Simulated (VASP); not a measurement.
Si2Ni: single point with PBE

Si2Ni, a slab with vacuum:

```xyz
12
Lattice="3.8515 0.0000 0.0000 -1.9257 3.3355 0.0000 0.0000 0.0000 26.0065" Properties=species:S:1:pos:R:3 pbc="T T T"
Si    0.0000    0.0000    7.6142
Si    0.0000    2.2236    9.0459
Si    1.9257    1.1118   10.6368
Si    0.0000    0.0000   12.2281
Si    0.0000    2.2236   13.7784
Si    1.9257    1.1118   15.3696
Si    0.0000    0.0000   16.9605
Si    0.0000    2.2236   18.3923
Ni    1.9257    1.1118    8.3174
Ni    0.0000    2.2236   11.4203
Ni    0.0000    0.0000   14.5862
Ni    1.9257    1.1118   17.6891
```

- Program: VASP 6.6.1
- Task: single point
- Functional: PBE
- Potentials or basis: VASP PAW PBE potentials, release 64 (Si, Ni)
- Cutoff: 520 eV
- k mesh: 9 × 9 × 1
- Occupations: gaussian, width 0.1 eV
- Spin: no spin polarisation

```
Largest force          : 0.012 eV/Å
Band gap on the k mesh : zero (bands 36 and 37 overlap by 1.46 eV)
```

Forces in eV/Å, atoms in the order of the input:
```
Si   0.000  0.000  0.011
Si   0.000  0.000 -0.012
Si   0.000  0.000  0.012
Si   0.000  0.000  0.003
Si   0.000  0.000 -0.003
Si   0.000  0.000 -0.012
Si   0.000  0.000  0.012
Si   0.000  0.000 -0.011
Ni   0.000  0.000 -0.004
Ni   0.000  0.000 -0.003
Ni   0.000  0.000  0.003
Ni   0.000  0.000  0.004
```

Levels at points of the mesh, in eV from the Fermi level:
```csv
k point,band 34,band 35,band 36,band 37,band 38,band 39
"(0.00, 0.00, 0.00)",0.81,0.81,1.13,1.39,1.67,1.77
```

Wall time 5.8 min on 1 thread of Intel Xeon 8481C, with other jobs on the host, peak memory 0.49 GiB.

Spin polarisation is off, so any magnetic state and its effect on volume and gap are missing.
